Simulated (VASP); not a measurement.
The system is WC.

```
W C
1.0
     0.00000    2.19268    2.19268
     2.19268    0.00000    2.19268
     2.19268    2.19268    0.00000
W C
1 1
Direct
  0.00000 0.00000 0.00000
  0.50000 0.50000 0.50000
```

Base run:

```yaml
Program: VASP 6.6.1
Functional: LDA
Potentials_or_basis: VASP PAW LDA potentials, release 64 (W_sv, C)
Cutoff: 600 eV
k_mesh: 12 × 12 × 12
Occupations: fermi-dirac, width 0.05 eV
Spin: non-collinear spin, zero start, spin-orbit coupling
Starting_moments: "[[0.0, 0.0, 0.0], [0.0, 0.0, 0.0]] μB"
```

Its results: pressure -13.1 GPa.

Task: The run is repeated on the same cell with these changes: spin from non-collinear spin, zero start, spin-orbit coupling to no spin polarisation; further incar settings from ALGO = Normal; EDIFF = 1e-06; NBANDS = 30 to ALGO = Normal; EDIFF = 1e-06; NBANDS = 16. What comes out?

Result: Pressure -14.1 GPa.

Caveats: the cell stands under tension.

Wall time of the runs with 2 atoms in the input: LDA single point, 34 s; LDA single point with spin-orbit coupling, 4 min. They ran on one MPI rank of Intel Xeon 8481C. The times give a sense of scale, and aren't a controlled comparison. The hosts were shared, so the times are rough.
